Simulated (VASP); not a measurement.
# CaO (P2_1/m) in VASP: single point with PBE

Aim: the single point of CaO with PBE.

All numbers are computed with VASP 6.6.1; they aren't measurements. Logs are shortened: lines on timing, memory, paths and dates and some standing lists are left out, and cuts for length are marked.

## 1. The cell of the first run

The typed cell holds 4 atoms: a = 3.981 Å, b = 3.972 Å, c = 4.770 Å, α = 90.00°, β = 90.00°, γ = 119.78°.

## 2. Single point, PBE (shear xy strain +0.5%)

The input, INCAR:

```
SYSTEM = CaO
  ALGO = Normal
  EDIFF = 1E-6
  ENCUT = 520
  GGA = PE
  ISIF = 2
  ISMEAR = -1
  LASPH = .TRUE.
  LCHARG = .TRUE.
  LELF = .TRUE.
  LREAL = .FALSE.
  LVHAR = .TRUE.
  LWAVE = .FALSE.
  NBANDS = 24
  NELM = 80
  PREC = Accurate
  SIGMA = 0.02
```

The input, KPOINTS:

```
k-points
0
G
  12 12 6
  0 0 0
```

The input, POSCAR:

```
CaO
1.0
    3.9808380002      0.0099520950      0.0000000000
   -1.9818002330      3.4425307890      0.0000000000
    0.0000000000      0.0000000000      4.7704440691
Ca O
2 2
Direct
    0.3325979119      0.6666742074     -0.0625000000
    0.6674020881      0.3333257926      0.4375000000
    0.3329273683      0.6666669208      0.4375000000
    0.6670726317      0.3333330792      0.9375000000
```

Potentials or basis: VASP PAW PBE potentials, release 64 (Ca_sv, O).

On the command line:

```console
$ cat potpaw_PBE.64/Ca_sv/POTCAR potpaw_PBE.64/O/POTCAR > POTCAR
$ mpirun -np 1 vasp_std > vasp.out
```

OUTCAR:

```text
SYSTEM = CaO
   EDIFF = 1E-6
   ENCUT = 520
   GGA = PE
   ISIF = 2
   ISMEAR = -1
   LASPH = .TRUE.
   LREAL = .FALSE.
   NELM = 80
   PREC = Accurate

 ion  position               nearest neighbor table
   1  0.333  0.667  0.938-   4 2.30   4 2.30   4 2.30   3 2.39   3 2.39
   2  0.667  0.333  0.438-   3 2.30   3 2.30   3 2.30   4 2.39   4 2.39
   3  0.333  0.667  0.438-   2 2.30   2 2.30   2 2.30   1 2.39   1 2.39
   4  0.667  0.333  0.938-   1 2.30   1 2.30   1 2.30   2 2.39   2 2.39

  Warning from LATTYP: Monoclinic adjustment (A1->A3, A2->A1, A3->A2)!
  LATTYP: Found a simple monoclinic cell.
 ALAT       =     3.9722223499
 B/A-ratio  =     1.2009509159
 C/A-ratio  =     1.0021721066
 COS(beta)  =    -0.4967465479

  Lattice vectors:

 A1 = (  -1.9818002330,   3.4425307890,   0.0000000000)
 A2 = (   0.0000000000,   0.0000000000,   4.7704440691)
 A3 = (   3.9808380002,   0.0099520950,   0.0000000000)

Analysis of symmetry for initial positions (statically):
=====================================================================
 Subroutine PRICEL returns:
 Original cell was already a primitive cell.

 Routine SETGRP: Setting up the symmetry group for a
 simple monoclinic supercell.

 Subroutine GETGRP returns: Found  4 space group operations
 (whereof  1 operations were pure point group operations)
 out of a pool of  4 trial point group operations.

The static configuration has the point symmetry C_1 .
 The point group associated with its full space group is C_2h.

Analysis of symmetry for dynamics (positions and initial velocities):
=====================================================================
 Subroutine PRICEL returns:
 Original cell was already a primitive cell.

 Routine SETGRP: Setting up the symmetry group for a
 simple monoclinic supercell.

 Subroutine GETGRP returns: Found  4 space group operations
 (whereof  1 operations were pure point group operations)
 out of a pool of  4 trial point group operations.

The dynamic configuration has the point symmetry C_1 .
 The point group associated with its full space group is C_2h.

 Subroutine INISYM returns: Found  4 space group operations
 (whereof  1 operations are pure point group operations),
 and found     1 'primitive' translations

----------------------------------------------------------------------------------------

                                     Primitive cell

  volume of cell :      65.4690

  direct lattice vectors                    reciprocal lattice vectors
     3.980838000  0.009952095  0.000000000     0.250842377  0.144405239  0.000000000
    -1.981800233  3.442530789  0.000000000    -0.000725166  0.290066502  0.000000000
     0.000000000  0.000000000  4.770444069     0.000000000  0.000000000  0.209624091

  length of vectors
     3.980850440  3.972222350  4.770444069     0.289438717  0.290067409  0.209624091

  position of ions in fractional coordinates (direct lattice)
     0.332597912  0.666674207  0.937500000
     0.667402088  0.333325793  0.437500000
     0.332927368  0.666666921  0.437500000
     0.667072632  0.333333079  0.937500000

  ion indices of the primitive-cell ions
   primitive index   ion index
                 1           1
                 2           2
                 3           3
                 4           4

----------------------------------------------------------------------------------------

 KPOINTS: k-points

Automatic generation of k-mesh.
 Grid dimensions read from file:
 generate k-points for:   12   12    6

 Generating k-lattice:

  Cartesian coordinates                     Fractional coordinates (reciprocal lattice)
     0.020903531  0.012033770  0.000000000     0.083333333  0.000000000  0.000000000
    -0.000060431  0.024172209  0.000000000     0.000000000  0.083333333  0.000000000
     0.000000000  0.000000000  0.034937348     0.000000000  0.000000000  0.166666667

  Length of vectors
     0.024119893  0.024172284  0.034937348

  Shift w.r.t. Gamma in fractional coordinates (k-lattice)
     0.000000000  0.000000000  0.000000000

 Subroutine IBZKPT returns following result:
 ===========================================

 Found    296 irreducible k-points:

 Following reciprocal coordinates:
            Coordinates               Weight
  0.000000  0.000000  0.000000      1.000000
  0.083333  0.000000  0.000000      2.000000
  0.166667 -0.000000  0.000000      2.000000
  0.250000 -0.000000  0.000000      2.000000
  0.333333  0.000000  0.000000      2.000000
  0.416667 -0.000000  0.000000      2.000000
[... 16 lines left out ...]
  0.250000  0.166667  0.000000      2.000000
  0.333333  0.166667  0.000000      2.000000
 [... further k-points ...]
   k-points           NKPTS =    296   k-points in BZ     NKDIM =    296   number of bands    NBANDS=     24
   number of dos      NEDOS =    301   number of ions     NIONS =      4
   total plane-waves  NPLWV =  32400
   dimension x,y,z NGX =    30 NGY =   30 NGZ =   36
   dimension x,y,z NGXF=    60 NGYF=   60 NGZF=   72
   ions per type =               2   2
   NGX,Y,Z   is equivalent  to a cutoff of  12.53, 12.56, 12.55 a.u.
   NGXF,Y,Z  is equivalent  to a cutoff of  25.06, 25.11, 25.09 a.u.
 SYSTEM =  CaO
   PREC   = accura    normal or accurate (medium, high low for compatibility)
   ISTART =      0    job   : 0-new  1-cont  2-samecut
   ICHARG =      2    charge: 1-file 2-atom 10-const
   ISPIN  =      1    spin polarized calculation?
   LNONCOLLINEAR =      F non collinear calculations
   LSORBIT =      F    spin-orbit coupling
   LASPH  =      T    aspherical Exc in radial PAW
   ENCUT  =  520.0 eV  38.22 Ry    6.18 a.u.   7.40  7.39  8.87*2*pi/ulx,y,z
   NELM   =     80;   NELMIN=  2; NELMDL= -5     # of ELM steps
   EDIFF  = 0.1E-05   stopping-criterion for ELM
   LREAL  =      F    real-space projection
   EDIFFG = 0.1E-04   stopping-criterion for IOM
   NSW    =      0    number of steps for IOM
   IBRION =     -1    ionic relax: 0-MD 1-quasi-New 2-CG
   NFREE  =      0    steps in history (QN), initial steepest desc. (CG)
   ISIF   =      2    stress and relaxation
   ISYM   =      2    0-nonsym 1-usesym 2-fastsym
   POTIM  = 0.5000    time-step for ionic-motion
   TEBEG  =    0.0;   TEEND  =   0.0 temperature during run
   PSTRESS=    0.0 pullay stress
   NELECT =      32.0000    total number of electrons
   NUPDOWN=      -1.0000    fix difference up-down
   EMIN   =  10.00;   EMAX   =-10.00  energy-range for DOS
   EFERMI =   0.00;   METHOD = LEGACY
   ISMEAR =    -1;   SIGMA  =   0.02  broadening in eV -4-tet -1-fermi 0-gaus
   EFERMI_NEDOS =   21; number of points for ismear=-14 and -15
   IALGO  =     38    algorithm
   IMIX   =      4    mixing-type and parameters
     AMIX     =   0.40;   BMIX     =  1.00
     AMIX_MAG =   1.60;   BMIX_MAG =  1.00
  volume/ion in A,a.u.               =      16.37       110.45
  Fermi-wavevector in a.u.,A,eV,Ry     =   1.289574  2.436941 22.626501  1.663001
  Thomas-Fermi vector in A             =   2.421458
   LORBIT       =      0    0 simple, 1 ext, 2 COOP (PROOUT), +10 PAW based schemes
   GGA     = PE    functional components
   LHFCALC =     F    Hartree Fock is set to
   AEXX    =    0.0000 exact exchange contribution
   IVDW    =     0    specifies the selected vdW correction
   LEPSILON=     F    determine dielectric tensor
   LRPA    =     F    only Hartree local field effects (RPA)
 non-spin polarized calculation
  energy-cutoff  :      520.00
  volume of cell :       65.47
 maximum number of plane-waves:      1793
 NGX is ok and might be reduce to    30

 number of electron      32.0000011 magnetization

 Free energy of the ion-electron system (eV)
  ---------------------------------------------------
  ext. energy  EPLUGINS =         0.00000000
  ---------------------------------------------------
  free energy    TOTEN  =       -25.33808918 eV

  energy without entropy =      -25.33808918  energy(sigma->0) =      -25.33808918

 E-fermi :   1.8893     XC(G=0):  -9.4333

 val. band max:        1.3882988087   @ k =   0.0000   0.0000   0.0000
 cond. band min:       4.5788173998   @ k =   0.0000   0.0000   0.0000
 fundamental gap:      3.1905185911
 Fermi energy:         1.8892788020

 k-point     1 :       0.0000    0.0000    0.0000
  band No.  band energies     occupation
      1     -36.2314      2.00000
      2     -36.0957      2.00000
      3     -17.5799      2.00000
      4     -17.3319      2.00000
      5     -17.3309      2.00000
      6     -17.1310      2.00000
[... 16 lines left out ...]
     23       9.8598      0.00000
     24       9.9575      0.00000

 k-point     2 :       0.0833    0.0000    0.0000
  band No.  band energies     occupation
      1     -36.2285      2.00000
      2     -36.0969      2.00000
      3     -17.5702      2.00000
      4     -17.3636      2.00000
      5     -17.3373      2.00000
      6     -17.1684      2.00000
[... 16 lines left out ...]
     23       9.7489      0.00000
     24       9.9678      0.00000

 k-point     3 :       0.1667   -0.0000    0.0000
  band No.  band energies     occupation
      1     -36.2201      2.00000
      2     -36.1004      2.00000
      3     -17.5423      2.00000
      4     -17.4472      2.00000
      5     -17.3540      2.00000
      6     -17.2699      2.00000
[... 16 lines left out ...]
     23       9.5386      0.00000
     24       9.8169      0.00000

 k-point     4 :       0.2500   -0.0000    0.0000
  band No.  band energies     occupation
      1     -36.2075      2.00000
      2     -36.1064      2.00000
      3     -17.5556      2.00000
      4     -17.4992      2.00000
      5     -17.3963      2.00000
      6     -17.3755      2.00000
[... 16 lines left out ...]
     23       9.5995      0.00000
     24       9.8256      0.00000

 k-point     5 :       0.3333    0.0000    0.0000
  band No.  band energies     occupation
      1     -36.1928      2.00000
      2     -36.1145      2.00000
      3     -17.6583      2.00000
      4     -17.5111      2.00000
      5     -17.4468      2.00000
      6     -17.3961      2.00000
[... 16 lines left out ...]
     23       9.6285      0.00000
     24       9.8080      0.00000

 k-point     6 :       0.4167   -0.0000    0.0000
  band No.  band energies     occupation
      1     -36.1792      2.00000
      2     -36.1232      2.00000
      3     -17.7305      2.00000
      4     -17.5890      2.00000
      5     -17.4106      2.00000
      6     -17.3961      2.00000
[... 16 lines left out ...]
     23       9.7979      0.00000
     24      10.0190      0.00000
[... 379 lines left out ...]
 k-point    21 :       0.0833    0.1667    0.0000
  band No.  band energies     occupation
      1     -36.2123      2.00000
      2     -36.1040      2.00000
      3     -17.5157      2.00000
      4     -17.5100      2.00000
      5     -17.3887      2.00000
      6     -17.3355      2.00000
[... 16 lines left out ...]
     23       9.6847      0.00000
     24       9.7796      0.00000

 k-point    22 :       0.1667    0.1667    0.0000
  band No.  band energies     occupation
      1     -36.2005      2.00000
      2     -36.1100      2.00000
      3     -17.5854      2.00000
      4     -17.4774      2.00000
      5     -17.4746      2.00000
      6     -17.3804      2.00000
[... 16 lines left out ...]
     23       9.6458      0.00000
     24       9.7639      0.00000

 k-point    23 :       0.2500    0.1667    0.0000
  band No.  band energies     occupation
      1     -36.1864      2.00000
      2     -36.1183      2.00000
      3     -17.6586      2.00000
      4     -17.5642      2.00000
      5     -17.4236      2.00000
      6     -17.4190      2.00000
[... 16 lines left out ...]
     23       9.6043      0.00000
     24       9.9602      0.00000

 k-point    24 :       0.3333    0.1667    0.0000
  band No.  band energies     occupation
      1     -36.1728      2.00000
      2     -36.1277      2.00000
      3     -17.7132      2.00000
      4     -17.6211      2.00000
      5     -17.4470      2.00000
      6     -17.3720      2.00000
[... 16 lines left out ...]
     23       9.5364      0.00000
     24      10.0388      0.00000

 [... further k-points ...]

------------------------ aborting loop because EDIFF is reached ----------------------------------------

  FORCE on cell =-STRESS in cart. coord.  units (eV):
  Direction    XX          YY          ZZ          XY          YZ          ZX
  --------------------------------------------------------------------------------------
  -------------------------------------------------------------------------------------
  Total        0.8632809      0.8642324      1.0687910     -0.0292317      0.0000000      0.0000000
  in kB       21.1264713     21.1497573     26.1557775     -0.7153668      0.0000000      0.0000000
  external PRESSURE =      22.8106687 kB  Pullay stress =       0.0000000 kB

 VOLUME and BASIS-vectors are now :
 -----------------------------------------------------------------------------
  energy-cutoff  :      520.00
  volume of cell :       65.47
      direct lattice vectors                 reciprocal lattice vectors
     3.980838000  0.009952095  0.000000000     0.250842377  0.144405239  0.000000000
    -1.981800233  3.442530789  0.000000000    -0.000725166  0.290066502  0.000000000
     0.000000000  0.000000000  4.770444069     0.000000000  0.000000000  0.209624091

 POSITION                                       TOTAL-FORCE (eV/Angst)
 -----------------------------------------------------------------------------------
      0.00280      2.29836      4.47229        -0.001001     -0.000025      0.000000
      1.99623      1.15413      2.08707         0.001001      0.000025      0.000000
      0.00413      2.29833      2.08707        -0.003440      0.000035     -0.000000
      1.99491      1.15415      4.47229         0.003440     -0.000035      0.000000
 -----------------------------------------------------------------------------------
    total drift:                                0.000000     -0.000000     -0.000000

  FREE ENERGIE OF THE ION-ELECTRON SYSTEM (eV)
  ---------------------------------------------------
  free  energy   TOTEN  =       -25.3380891782 eV

  energy  without entropy=      -25.3380891782  energy(sigma->0) =      -25.33808918
```

Wall time 4.1 min (1 thread of Intel Xeon Platinum 8559C (Emerald Rapids), shared host); peak memory 0.48 GiB.

What came out:

```yaml
Free_energy: -25.3381 eV
Pressure: 2.3 GPa
Largest_force: 0.003 eV/Å
Band_gap_on_the_k_mesh: 3.19 eV
```

Forces on the atoms (eV/Å):
```
Ca  -0.001  0.000  0.000
Ca   0.001  0.000  0.000
O   -0.003  0.000  0.000
O    0.003  0.000  0.000
```

Levels at points of the mesh, in eV from the valence-band top:
| k point | band 13 | band 14 | band 15 | band 16 | band 17 | band 18 | band 19 | band 20 |
| --- | --- | --- | --- | --- | --- | --- | --- | --- |
| (0.00, 0.00, 0.00) | -1.17 | -1.16 | -1.09 | 0.00 | 3.19 | 6.14 | 6.17 | 7.74 |
| (0.50, 0.00, 0.00) | -0.85 | -0.84 | -0.60 | -0.39 | 4.68 | 5.27 | 5.28 | 7.65 |
| (0.00, 0.50, 0.00) | -0.86 | -0.84 | -0.60 | -0.39 | 4.69 | 5.26 | 5.27 | 7.66 |
| (0.50, 0.50, 0.00) | -0.86 | -0.83 | -0.60 | -0.39 | 4.70 | 5.24 | 5.26 | 7.67 |
| (0.00, 0.00, 0.50) | -1.31 | -1.31 | -1.30 | -1.30 | 5.00 | 5.00 | 7.80 | 7.80 |
| (0.50, 0.00, 0.50) | -1.07 | -1.07 | -0.76 | -0.76 | 5.37 | 5.37 | 7.36 | 7.36 |
| (0.00, 0.50, 0.50) | -1.07 | -1.07 | -0.77 | -0.77 | 5.37 | 5.37 | 7.35 | 7.35 |
| (0.50, 0.50, 0.50) | -1.07 | -1.07 | -0.77 | -0.77 | 5.37 | 5.37 | 7.34 | 7.34 |

Caveat: the cell differs from its parent crystal (shear xy strain +0.5%); the structure was generated, so it needn't be the stable form of CaO.
